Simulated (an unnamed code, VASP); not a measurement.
## TiBr: VASP beside the unnamed code

```
CELL_PARAMETERS angstrom
0.00000 2.71879 2.71879
2.71879 0.00000 2.71879
2.71879 2.71879 0.00000
ATOMIC_POSITIONS crystal
Ti 0.50000 0.50000 0.50000
Br 0.00000 0.00000 0.00000
```

Change from the starting cell: species swapped into the PrN type (Fm-3m, No. 225).

Alike in both runs: functional PBE; k mesh 18 × 18 × 18; occupations gaussian, width 0.1 eV; collinear spin.

The unnamed code relaxed the structure, and its values are those at the end. VASP's run is a single point on that final structure, the one shown.

|  | VASP | unnamed code |
| --- | --- | --- |
| version | VASP 6.6.1 | unnamed code |
| potentials or method | VASP PAW PBE potentials, release 64 (Ti_sv, Br) | scalar-relativistic, plane waves, PAW |
| plane-wave cutoff (eV) | 520 | 420 |
| valence electrons in the cell | 19 | 19 |

```tsv
	VASP	unnamed code	unnamed code less VASP
gap on the k mesh at the Fermi level (eV)	none	none	-
pressure (GPa)	0.0	0.0	-0.05
net moment per atom (μB)	0.83	0.83	+0.001
size of the moment on the site where the two differ most (μB)	1.27	1.25	-0.017
```

Site moments also hang on the region over which each program counts them. A gap of «none» marks a metal or a gap that the smearing closes. The functional is the same, so the differences come from potentials, cutoffs and numerics.

How long it took:

|  | VASP | unnamed code |
| --- | --- | --- |
| wall time | not given | 58 s |
| run on | 1 core | 1 thread |
| processor | Intel Xeon Platinum 8375C (Ice Lake) | Arm Neoverse V2 |
| launch command | `mpirun -np 1 vasp_std > vasp.out` | `dft run input.yaml --threads 1 --pin off --max-ram 2560MiB --backend cpu --events-out ev --progress --plain --runs-dir out` |

Each time is that of a single run on a shared host, so it is rough. The unnamed code's time covers its whole relaxation, of 4 steps. The unnamed code was a development build.
